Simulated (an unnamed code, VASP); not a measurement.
# H2O: VASP beside the unnamed code

```
CELL_PARAMETERS angstrom
8.63874 0.00000 0.00000
-2.87958 8.14468 0.00000
0.00000 0.00000 23.22103
ATOMIC_POSITIONS crystal
O 0.33090 0.84196 0.61500
H 0.30667 0.74782 0.64141
H 0.35946 0.94247 0.63848
```

Alike in both runs: task single point; functional PBE; dispersion D3(BJ); k mesh 3 × 3 × 1; occupations gaussian, width 0.1 eV; no spin polarisation.

|  | VASP | unnamed code |
| --- | --- | --- |
| version | VASP 6.6.1 | unnamed code |
| potentials or method | VASP PAW PBE potentials, release 64 (O, H) | scalar-relativistic, plane waves, PAW |
| plane-wave cutoff (eV) | 520 | 420 |
| valence electrons in the cell | 8 | 8 |

|  | VASP | unnamed code | unnamed code less VASP |
| --- | --- | --- | --- |
| gap on the k mesh at the Fermi level (eV) | 5.92 | 5.93 | +0.011 |
| rms of the force components (eV/Å) | 0.359 | 0.413 | +0.0537 |

Atom by atom the forces differ by 0.054 eV/Å (rms over components).

Time and hardware:

- unnamed code: 6.6 s of wall time on 2 threads of an Arm Neoverse V1, started by `dft run input.yaml --threads 2 --pin off --max-ram 6144MiB --backend cpu --events-out ev --progress --plain --runs-dir out`.

Each time is that of a single run on a shared host, so it is rough. A time includes anything else that the run computed. The unnamed code was a development build.
